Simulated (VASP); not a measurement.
Input of a VASP 6.6.1 run:

File INCAR:

```
ALGO = Normal
EDIFF = 1E-6
ENCUT = 520
GGA = PS
ISIF = 2
ISMEAR = 0
IVDW = 12
LASPH = True
LCHARG = True
LELF = True
LREAL = False
LVHAR = True
LWAVE = False
NBANDS = 30
NELM = 60
PREC = Accurate
SIGMA = 0.15
```

Contents of KPOINTS:

```
k-points
0
Gamma
  12 12 12
```

The input POSCAR:

```
P
1.0
   -3.3933973681     -1.9591788840      2.7775152918
    3.3933973681     -1.9591788840      2.7775152918
    0.0000000000      3.9183577679      2.7775152918
P
8
Direct
    0.2472949350      0.2472949350      0.2472949350
    0.7412943680      0.7412943680      0.2412943680
    0.7412943680      0.2412943680      0.7412943680
    0.2412943680      0.7412943680      0.7412943680
    0.7587056320      0.7587056320      0.7587056320
    0.2587056320      0.2587056320      0.7587056320
    0.2587056320      0.7587056320      0.2587056320
    0.7587056320      0.2587056320      0.2587056320
```

Potentials or basis: VASP PAW PBE potentials, release 64 (P).

Run with:

```console
$ cat potpaw_PBE.64/P/POTCAR > POTCAR
$ mpirun -np 1 vasp_std > vasp.out
```

Task: Predict the band gap on the k mesh.

Result: Zero (bands 20 and 21 overlap by 2.08 eV).

Task: Estimate the largest force.

Result: 0.317 eV/Å.

Task: Estimate the dispersion energy per atom.

Result: -0.409 eV.

Stress tensor (GPa, compression positive):
```
-0.06  0.00  0.00
 0.00 -0.06  0.00
 0.00  0.00 -0.57
```

Caveat: the cell differs from its parent crystal (atom 1 (P) moved +0.050 Å along Cartesian [0 0 1]); the PAW data sets were made with another functional, which shifts forces and pressure a little.

The PBEsol+D3(BJ) single point behind this (8 atoms in its input) needed 9.1 min on one MPI rank of Intel Xeon 8259CL. The host was shared, so the time is rough.
